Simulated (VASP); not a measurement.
Wanted: the native input for a VASP 6.6.1 run.

```
Task                   : single point
Functional             : PBE
Potentials or basis    : VASP PAW PBE potentials, release 64 (Te, O)
Cutoff                 : 600 eV
k mesh                 : 6 × 6 × 4
Occupations            : gaussian, width 0.1 eV
Spin                   : no spin polarisation
Dipole correction      : no
Further INCAR settings : ALGO = Normal; EDIFF = 1e-06; NBANDS = 20
```

The structure of TeO lies in POSCAR:

```
TeO
1.0
    2.9992078272     -2.1400785186      0.2677726419
    2.9992078272      2.1400785186      0.2677726419
   -0.5103048519      0.0000000000      5.5424298414
Te O
2 2
Direct
    0.0000000000      0.5000000000      0.0000000000
    0.5000000000      0.0000000000      0.5000000000
    0.5005387982      0.4994612018      0.2500000000
    0.4994612018      0.5005387982      0.7500000000
```

The input as run:

INCAR

```
  PREC = Accurate
  ENCUT = 600
  EDIFF = 1E-6
  ISMEAR = 0
  SIGMA = 0.1
  LREAL = F
  LASPH = T
  NELM = 120
  ALGO = Normal
  ISIF = 2
  LWAVE = F
  LCHARG = F
  GGA = PE
  NBANDS = 20
  GGA_COMPAT = F
```

KPOINTS

```
Automatic mesh
0
Gamma
  6 6 4
```

Potentials or basis: VASP PAW PBE potentials, release 64 (Te, O).

The run is started by

```console
$ cat potpaw_PBE.64/Te/POTCAR potpaw_PBE.64/O/POTCAR > POTCAR
$ mpirun -np 1 vasp_std > vasp.out
```

It gave:

- Pressure: -0.7 GPa
- Band gap on the k mesh: zero (bands 12 and 13 overlap by 0.67 eV)

Caveat: spin-orbit coupling is left out, which moves the levels of the heavy elements.

Wall time 2.9 min on 1 thread of Intel Xeon 8259CL, with other jobs on the host, peak memory 0.24 GiB.
